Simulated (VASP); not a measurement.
# HfGe (Pm-3m) in VASP: settings compared

The runs below take HfGe through relaxation of cell and atoms, single point, with PBE-based screened hybrid with 25 % exact exchange, PBEsol-based screened hybrid with 25 % exact exchange, PBE.

Everything below comes from runs of VASP 6.6.1. Logs are shortened: lines on timing, memory, paths and dates and some standing lists are left out, and cuts for length are marked.

## Step 1: The cell of the first run

The structure is cubic, space group Pm-3m (No. 221). The conventional cell has a = 3.501 Å, b = 3.501 Å, c = 3.501 Å, α = 90.00°, β = 90.00°, γ = 90.00°. Within 4.0 Å of Hf (site symmetry m-3m) lie 8 Ge at 3.03 Å and 6 Hf at 3.50 Å. Ge (site symmetry m-3m) has 8 Hf at 3.03 Å and 6 Ge at 3.50 Å within 4.0 Å.

## Step 2: Relaxation of cell and atoms, PBE-based screened hybrid with 25 % exact exchange

POSCAR reads:

```
HfGe
1.0
    3.5008378700      0.0000000000      0.0000000000
    0.0000000000      3.5008378700      0.0000000000
    0.0000000000      0.0000000000      3.5008378700
Hf Ge
1 1
Direct
    0.0000000000      0.0000000000      0.0000000000
    0.5000000000      0.5000000000      0.5000000000
```

INCAR.step1 reads:

```
PREC = Accurate ; ENCUT = 620
EDIFF = 1E-5 ; ISMEAR = -1
SIGMA = 0.05 ; LREAL = F
LASPH = T ; NELM = 120
ALGO = Normal ; LWAVE = T
LCHARG = F ; GGA = PE
NBANDS = 19 ; GGA_COMPAT = F
IBRION = 2 ; ISIF = 3
EDIFFG = -0.005 ; NELMIN = 4
NSW = 100 ; KPAR = 8
```

INCAR.step2 reads:

```
PREC = Accurate ; ENCUT = 620
EDIFF = 1E-7 ; ISMEAR = -1
SIGMA = 0.05 ; LREAL = F
LASPH = T ; NELM = 120
ALGO = Normal ; ISIF = 3
LWAVE = F ; LCHARG = F
GGA = PE ; LHFCALC = T
AEXX = 0.25 ; HFSCREEN = 0.3
PRECFOCK = Normal ; IBRION = 2
NSW = 60 ; EDIFFG = -0.01
ISTART = 1 ; GGA_COMPAT = F
NELMIN = 4 ; KPAR = 8
```

KPOINTS reads:

```
regular mesh
0
Gamma
  4 4 4
```

Potentials or basis: VASP PAW PBE potentials, release 64 (Hf_pv, Ge_d).

Launch:

```console
> cat potpaw_PBE.64/Hf_pv/POTCAR potpaw_PBE.64/Ge_d/POTCAR > POTCAR
> cp INCAR.step1 INCAR
> mpirun -np 8 vasp_std > vasp.out
> cp INCAR.step2 INCAR
> mpirun -np 8 vasp_std > vasp.out
```

OUTCAR:

```text
PREC = Accurate
   ENCUT = 620
   EDIFF = 1E-7
   ISMEAR = -1
   LREAL = F
   LASPH = T
   NELM = 120
   ISIF = 3
   GGA = PE
   LHFCALC = T
   AEXX = 0.25
   HFSCREEN = 0.3
   PRECFOCK = Normal
   IBRION = 2
   NSW = 60
   EDIFFG = -0.01
   ISTART = 1
   NELMIN = 4

 ion  position               nearest neighbor table
   1  0.000  0.000  0.000-   2 3.03   2 3.03   2 3.03   2 3.03   2 3.03   2 3.03   2 3.03   2 3.03

   2  0.500  0.500  0.500-   1 3.03   1 3.03   1 3.03   1 3.03   1 3.03   1 3.03   1 3.03   1 3.03

  LATTYP: Found a simple cubic cell.
 ALAT       =     3.5008378700

  Lattice vectors:

 A1 = (   3.5008378700,   0.0000000000,   0.0000000000)
 A2 = (   0.0000000000,   3.5008378700,   0.0000000000)
 A3 = (   0.0000000000,   0.0000000000,   3.5008378700)

Analysis of symmetry for initial positions (statically):
=====================================================================
 Subroutine PRICEL returns:
 Original cell was already a primitive cell.

 Routine SETGRP: Setting up the symmetry group for a
 simple cubic supercell.

 Subroutine GETGRP returns: Found 48 space group operations
 (whereof 48 operations were pure point group operations)
 out of a pool of 48 trial point group operations.

The static configuration has the point symmetry O_h .

Analysis of symmetry for dynamics (positions and initial velocities):
=====================================================================
 Subroutine PRICEL returns:
 Original cell was already a primitive cell.

 Routine SETGRP: Setting up the symmetry group for a
 simple cubic supercell.

 Subroutine GETGRP returns: Found 48 space group operations
 (whereof 48 operations were pure point group operations)
 out of a pool of 48 trial point group operations.

The dynamic configuration has the point symmetry O_h .

 Subroutine INISYM returns: Found 48 space group operations
 (whereof 48 operations are pure point group operations),
 and found     1 'primitive' translations

----------------------------------------------------------------------------------------

                                     Primitive cell

  volume of cell :      42.9058

  direct lattice vectors                    reciprocal lattice vectors
     3.500837870  0.000000000  0.000000000     0.285645905  0.000000000  0.000000000
[... 80 lines left out ...]
   TEBEG  =    0.0;   TEEND  =   0.0 temperature during run
   PSTRESS=    0.0 pullay stress
   NELECT =      24.0000    total number of electrons
   NUPDOWN=      -1.0000    fix difference up-down
   EMIN   =  10.00;   EMAX   =-10.00  energy-range for DOS
   EFERMI =   0.00;   METHOD = LEGACY
   ISMEAR =    -1;   SIGMA  =   0.05  broadening in eV -4-tet -1-fermi 0-gaus
   EFERMI_NEDOS =   21; number of points for ismear=-14 and -15
   IALGO  =     38    algorithm
   IMIX   =      1    mixing-type and parameters
     AMIX     =   0.40;   BMIX     =  1.00
     AMIX_MAG =   1.60;   BMIX_MAG =  1.00
  volume/ion in A,a.u.               =      21.45       144.77
  Fermi-wavevector in a.u.,A,eV,Ry     =   1.348880  2.549013 24.755483  1.819477
  Thomas-Fermi vector in A             =   2.476512
   LORBIT       =      0    0 simple, 1 ext, 2 COOP (PROOUT), +10 PAW based schemes
   GGA     = PE    functional components
   LHFCALC =     T    Hartree Fock is set to
   PRECFOCK=normal    Normal, Fast or Accurate (Low or Medium for compatibility)
   ENCUT4O =  -1.0   cutoff for four orbital integrals eV
   NKREDX  =     1    reduce k-point grid by
   NKREDY  =     1    reduce k-point grid by
   NKREDZ  =     1    reduce k-point grid by
   AEXX    =    0.2500 exact exchange contribution
   HFSCREEN=    0.3000 screening length (either q_TF or 0.3 A-1)
   HFSCREENC=   0.3000 screening length for correlation (either q_TF or 0.3 A-1)
   ENCUTFOCK=  -1.0 apply spherical cutoff to Coloumb kernel
   IVDW    =     0    specifies the selected vdW correction
   LEPSILON=     F    determine dielectric tensor
   LRPA    =     F    only Hartree local field effects (RPA)
 conjugate gradient relaxation of ions
 non-spin polarized calculation
  energy-cutoff  :      620.00
  volume of cell :       42.91
 maximum number of plane-waves:      1516
  NGX = 24; NGY = 24; NGZ = 24

--------------------------------------- Ionic step        1  -------------------------------------------

 number of electron      23.9999984 magnetization

 Free energy of the ion-electron system (eV)
  ---------------------------------------------------
  ext. energy  EPLUGINS =         0.00000000
  ---------------------------------------------------
  free energy    TOTEN  =       -16.34416034 eV

  energy without entropy =      -16.33446645  energy(sigma->0) =      -16.33931340

------------------------ aborting loop because EDIFF is reached ----------------------------------------

  FORCE on cell =-STRESS in cart. coord.  units (eV):
  Direction    XX          YY          ZZ          XY          YZ          ZX
  --------------------------------------------------------------------------------------
  -------------------------------------------------------------------------------------
  Total       -3.3186097     -3.3186097     -3.3186097     -0.0000000      0.0000000     -0.0000000
  in kB     -123.9226721   -123.9226721   -123.9226721     -0.0000000      0.0000000     -0.0000000
  external PRESSURE =    -123.9226721 kB  Pullay stress =       0.0000000 kB
[... 23 lines left out ...]
--------------------------------------- Ionic step        2  -------------------------------------------

 number of electron      24.0000018 magnetization

 E-fermi :   7.9107     XC(G=0): -10.2447

 val. band max:        7.8801935739   @ k =   0.5000   0.2500   0.2500
 cond. band min:       7.9895343467   @ k =   0.5000   0.2500   0.0000
 fundamental gap:      0.1093407728
 Fermi energy:         7.9106636743

 k-point     1 :       0.0000    0.0000    0.0000
  band No.  band energies     occupation
      1     -24.8599      2.00000
      2     -24.8599      2.00000
      3     -24.8599      2.00000
      4     -19.8935      2.00000
      5     -19.8935      2.00000
      6     -19.8521      2.00000
[... 250 lines left out ...]
--------------------------------------- Ionic step        4  -------------------------------------------

 number of electron      23.9999994 magnetization

 Free energy of the ion-electron system (eV)
  ---------------------------------------------------
  ext. energy  EPLUGINS =         0.00000000
  ---------------------------------------------------
  free energy    TOTEN  =       -16.56997223 eV

  energy without entropy =      -16.55841162  energy(sigma->0) =      -16.56419192

 E-fermi :   6.6329     XC(G=0):  -9.7812

 val. band max:        6.5232640647   @ k =   0.2500   0.2500   0.0000
 cond. band min:       6.9239148134   @ k =   0.5000   0.2500   0.0000
 fundamental gap:      0.4006507486
 Fermi energy:         6.6328925273

 k-point     1 :       0.0000    0.0000    0.0000
  band No.  band energies     occupation
      1     -26.4431      2.00000
      2     -26.4431      2.00000
      3     -26.4431      2.00000
      4     -20.8728      2.00000
      5     -20.8728      2.00000
      6     -20.8479      2.00000
[... 208 lines left out ...]
  FREE ENERGIE OF THE ION-ELECTRON SYSTEM (eV)
  ---------------------------------------------------
  free  energy   TOTEN  =       -16.5699722250 eV

  energy  without entropy=      -16.5584116221  energy(sigma->0) =      -16.56419192

 reached required accuracy - stopping structural energy minimisation
```

OUTCAR.step1:

```text
PREC = Accurate
   ENCUT = 620
   EDIFF = 1E-5
   ISMEAR = -1
   LREAL = F
   LASPH = T
   NELM = 120
   GGA = PE
   IBRION = 2
   ISIF = 3
   EDIFFG = -0.005
   NELMIN = 4
   NSW = 100
[... 369 lines left out ...]
 cond. band min:       6.6404655881   @ k =   0.5000   0.2500   0.0000
 fundamental gap:      0.1939773050
 Fermi energy:         6.5343400037

 k-point     1 :       0.0000    0.0000    0.0000
  band No.  band energies     occupation
      1     -24.3939      2.00000
      2     -24.3939      2.00000
      3     -24.3939      2.00000
      4     -17.7950      2.00000
      5     -17.7950      2.00000
      6     -17.7812      2.00000
[... 238 lines left out ...]
  FREE ENERGIE OF THE ION-ELECTRON SYSTEM (eV)
  ---------------------------------------------------
  free  energy   TOTEN  =       -14.9110655202 eV

  energy  without entropy=      -14.8864919558  energy(sigma->0) =      -14.89877874

 reached required accuracy - stopping structural energy minimisation
```

OSZICAR.step1:

```text
N       E                     dE             d eps       ncg     rms          rms(c)
DAV:   1     0.162587358273E+03    0.16259E+03   -0.13789E+04   428   0.288E+03
DAV:   2     0.345772250863E+01   -0.15913E+03   -0.15466E+03   399   0.603E+02
DAV:   3    -0.151514106957E+02   -0.18609E+02   -0.18324E+02   468   0.114E+02
DAV:   4    -0.156840002983E+02   -0.53259E+00   -0.53166E+00   468   0.190E+01
[... 66 lines left out ...]
       N       E                     dE             d eps       ncg     rms          rms(c)
DAV:   1    -0.149111231561E+02   -0.85432E-04   -0.91272E-04   477   0.446E-01    0.687E-02
DAV:   2    -0.149110797807E+02    0.43375E-04   -0.64383E-05   485   0.123E-01    0.237E-02
DAV:   3    -0.149110670117E+02    0.12769E-04   -0.11854E-05   201   0.489E-02    0.957E-03
DAV:   4    -0.149110655202E+02    0.14915E-05   -0.48991E-06   258   0.156E-02
  10 F= -.14911066E+02 E0= -.14898779E+02  d E =-.569807E-04
```

Run time: 21 min. Hardware: 8 MPI ranks of Intel Xeon Platinum 8375C at 2.90GHz (Ice Lake), shared host; peak memory 0.27 GiB.

Results:

```yaml
Free_energy: -16.5700 eV
Relaxed_volume: 18.82 Å³/atom
Relaxed_cell: a = 3.351 Å, b = 3.351 Å, c = 3.351 Å, α = 90.00°, β = 90.00°, γ = 90.00°
Space_group_after_relaxing_to_0.1_Å: Pm-3m (No. 221)
Energy_gained_by_relaxing: 112.9 meV/atom
Ionic_steps: 4
Pressure_after_relaxing: 0.1 GPa
Band_gap_on_the_k_mesh: zero (bands 12 and 13 overlap by 2.41 eV)
```

Step by step:
| step | energy change (eV) | largest force (eV/Å) | pressure (GPa) | volume (Å³) |
| --- | --- | --- | --- | --- |
| 1 | 0.0000 | 0.0000 | -12.39 | 42.91 |
| 2 | -0.0098 | 0.0000 | 17.80 | 33.40 |
| 3 | -0.2257 | 0.0000 | -0.35 | 37.74 |
| 4 | -0.2258 | 0.0000 | 0.06 | 37.64 |

Final structure:
```yaml
crystal:
  lattice:
    - [3.35145, 0.00000, 0.00000]
    - [0.00000, 3.35145, 0.00000]
    - [0.00000, 0.00000, 3.35145]
  atoms:
    - { symbol: Hf, position: [0.00000, 0.00000, 0.00000] }
    - { symbol: Ge, position: [0.50000, 0.50000, 0.50000] }
```

Levels at points of the mesh, in eV from the Fermi level:
```tsv
k point	band 10	band 11	band 12	band 13	band 14	band 15
(0.00, 0.00, 0.00)	-1.92	-1.92	1.89	1.89	1.89	3.96
(0.50, 0.00, 0.00)	-7.31	-0.89	-0.53	-0.53	4.33	5.38
(0.50, 0.50, 0.00)	-3.64	-3.64	-2.23	1.85	1.85	4.23
(0.50, 0.50, 0.50)	-4.97	-4.97	-4.97	3.68	3.68	3.68
```

Caveat: the k points lie up to 0.47 Å⁻¹ apart in the final cell, too coarse for converged energies and pressures of a metal; the PAW data sets were made with another functional, which shifts forces and pressure a little; spin-orbit coupling is left out, which moves the levels of the heavy elements.

## Step 3: Relaxation of cell and atoms, PBEsol-based screened hybrid with 25 % exact exchange

POSCAR is that of step 2.

INCAR.step1 reads:

```
  PREC = Accurate
  ENCUT = 620
  EDIFF = 1E-5
  ISMEAR = -1
  SIGMA = 0.05
  LREAL = F
  LASPH = T
  NELM = 120
  ALGO = Normal
  LWAVE = T
  LCHARG = F
  GGA = PE
  NBANDS = 19
  GGA_COMPAT = F
  IBRION = 2
  ISIF = 3
  EDIFFG = -0.005
  NELMIN = 4
  NSW = 100
  KPAR = 8
```

INCAR.step2 reads:

```
  PREC = Accurate
  ENCUT = 620
  EDIFF = 1E-7
  ISMEAR = -1
  SIGMA = 0.05
  LREAL = F
  LASPH = T
  NELM = 120
  ALGO = Normal
  ISIF = 3
  LWAVE = F
  LCHARG = F
  GGA = PS
  LHFCALC = T
  AEXX = 0.25
  HFSCREEN = 0.207
  PRECFOCK = Normal
  IBRION = 2
  NSW = 60
  EDIFFG = -0.01
  ISTART = 1
  GGA_COMPAT = F
  NELMIN = 4
  KPAR = 8
```

KPOINTS reads:

```
Automatic mesh
0
Gamma
  4 4 4
```

Potentials or basis: VASP PAW PBE potentials, release 64 (Hf_pv, Ge_d).

Launch:

```console
> cat potpaw_PBE.64/Hf_pv/POTCAR potpaw_PBE.64/Ge_d/POTCAR > POTCAR
> cp INCAR.step1 INCAR
> mpirun -np 8 vasp_std > vasp.out
> cp INCAR.step2 INCAR
> mpirun -np 8 vasp_std > vasp.out
```

OUTCAR:

```text
PREC = Accurate
   ENCUT = 620
   EDIFF = 1E-7
   ISMEAR = -1
   LREAL = F
   LASPH = T
   NELM = 120
   ISIF = 3
   GGA = PS
   LHFCALC = T
   AEXX = 0.25
   HFSCREEN = 0.207
   PRECFOCK = Normal
   IBRION = 2
   NSW = 60
   EDIFFG = -0.01
   ISTART = 1
   NELMIN = 4

 ion  position               nearest neighbor table
   1  0.000  0.000  0.000-   2 3.03   2 3.03   2 3.03   2 3.03   2 3.03   2 3.03   2 3.03   2 3.03

   2  0.500  0.500  0.500-   1 3.03   1 3.03   1 3.03   1 3.03   1 3.03   1 3.03   1 3.03   1 3.03

  LATTYP: Found a simple cubic cell.
 ALAT       =     3.5008378700

  Lattice vectors:

 A1 = (   3.5008378700,   0.0000000000,   0.0000000000)
 A2 = (   0.0000000000,   3.5008378700,   0.0000000000)
 A3 = (   0.0000000000,   0.0000000000,   3.5008378700)

Analysis of symmetry for initial positions (statically):
[... 206 lines left out ...]
 val. band max:        8.4313257062   @ k =   0.5000   0.2500   0.0000
 cond. band min:       8.5247909659   @ k =   0.5000   0.2500   0.2500
 fundamental gap:      0.0934652597
 Fermi energy:         8.4539509316

 k-point     1 :       0.0000    0.0000    0.0000
  band No.  band energies     occupation
      1     -24.2103      2.00000
      2     -24.2103      2.00000
      3     -24.2103      2.00000
      4     -19.6965      2.00000
      5     -19.6965      2.00000
      6     -19.6427      2.00000
[... 250 lines left out ...]
--------------------------------------- Ionic step        4  -------------------------------------------

 number of electron      23.9999979 magnetization

 Free energy of the ion-electron system (eV)
  ---------------------------------------------------
  ext. energy  EPLUGINS =         0.00000000
  ---------------------------------------------------
  free energy    TOTEN  =       -17.78625593 eV

  energy without entropy =      -17.77527459  energy(sigma->0) =      -17.78076526

 E-fermi :   6.7632     XC(G=0):  -9.8237

 val. band max:        6.6622948901   @ k =   0.5000   0.2500   0.2500
 cond. band min:       7.1007257256   @ k =   0.5000   0.2500   0.0000
 fundamental gap:      0.4384308355
 Fermi energy:         6.7631747998

 k-point     1 :       0.0000    0.0000    0.0000
  band No.  band energies     occupation
      1     -26.3301      2.00000
      2     -26.3301      2.00000
      3     -26.3301      2.00000
      4     -20.8566      2.00000
      5     -20.8566      2.00000
      6     -20.8277      2.00000
[... 208 lines left out ...]
  FREE ENERGIE OF THE ION-ELECTRON SYSTEM (eV)
  ---------------------------------------------------
  free  energy   TOTEN  =       -17.7862559292 eV

  energy  without entropy=      -17.7752745864  energy(sigma->0) =      -17.78076526

 reached required accuracy - stopping structural energy minimisation
```

Wall time 22 min (8 MPI ranks of AMD EPYC 7R13 (Zen 3), shared host); peak memory 0.28 GiB.

Results:

```
Free energy                           : -17.7863 eV
Relaxed volume                        : 18.27 Å³/atom
Relaxed cell                          : a = 3.319 Å, b = 3.319 Å, c = 3.319 Å, α = 90.00°, β = 90.00°, γ = 90.00°
Space group after relaxing (to 0.1 Å) : Pm-3m (No. 221)
Energy gained by relaxing             : 171.8 meV/atom
Ionic steps                           : 4
Pressure after relaxing               : 0.0 GPa
Band gap on the k mesh                : zero (bands 12 and 13 overlap by 2.62 eV)
```

The path:
| step | energy change (eV) | largest force (eV/Å) | pressure (GPa) | volume (Å³) |
| --- | --- | --- | --- | --- |
| 1 | 0.0000 | 0.0000 | -15.25 | 42.91 |
| 2 | 0.0130 | 0.0000 | 23.30 | 31.43 |
| 3 | -0.3428 | 0.0000 | -0.93 | 36.80 |
| 4 | -0.3436 | 0.0000 | -0.01 | 36.55 |

Final structure:
```xyz
2
Lattice="3.3186 0.0000 0.0000 0.0000 3.3186 0.0000 0.0000 0.0000 3.3186" Properties=species:S:1:pos:R:3 pbc="T T T"
Hf    0.0000    0.0000    0.0000
Ge    1.6593    1.6593    1.6593
```

Caveat: the k points lie up to 0.47 Å⁻¹ apart in the final cell, too coarse for converged energies and pressures of a metal; the PAW data sets were made with another functional, which shifts forces and pressure a little; spin-orbit coupling is left out, which moves the levels of the heavy elements.

(Part 1 of 2 ends here.)

The gap in the log of VASP goes by the Fermi energy; the results here count the filled bands.